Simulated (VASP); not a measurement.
Zr5N, 6 atoms in the cell. It takes space group P6/mmm (No. 191, hexagonal). The conventional cell has a = 5.575 Å, b = 5.575 Å, c = 5.269 Å, α = 90.00°, β = 90.00°, γ = 120.00°. Zr (site symmetry mmm) has 8 Zr at 2.79 to 3.09 Å and 4 N at 3.84 Å within 3.9 Å. Zr (site symmetry -6m2) has 9 Zr at 3.09 to 3.22 Å and 3 N at 3.22 Å within 4.1 Å. N (site symmetry 6/mmm) has 18 Zr at 3.22 to 3.84 Å within 4.2 Å. The cell was generated, and may not be a known phase.

- Program: VASP 6.6.1
- Task: single point
- Functional: PBE
- Potentials or basis: VASP PAW PBE potentials, release 64 (Zr_sv, N)
- Cutoff: 520 eV
- k mesh: 6 × 6 × 4
- Occupations: gaussian, width 0.1 eV
- Spin: no spin polarisation
- Dipole correction: no
- Further INCAR settings: ALGO = Normal; EDIFF = 1e-06; NBANDS = 42

Potentials or basis: VASP PAW PBE potentials, release 64 (Zr_sv, N).

Run with:

```sh
$ cat potpaw_PBE.64/Zr_sv/POTCAR potpaw_PBE.64/N/POTCAR > POTCAR
$ mpirun -np 1 vasp_std > vasp.out
```

Hardware: 1 thread of AMD EPYC 9R45 96-Core Processor (Zen 5), on a shared host.

Problem. Estimate the wall time of this run.

Solution. Wall time 110 s on 1 thread of AMD EPYC 9R45 96-Core Processor (Zen 5) (shared host), peak memory 0.26 GiB. Counts: scf iterations 16, k points 21.
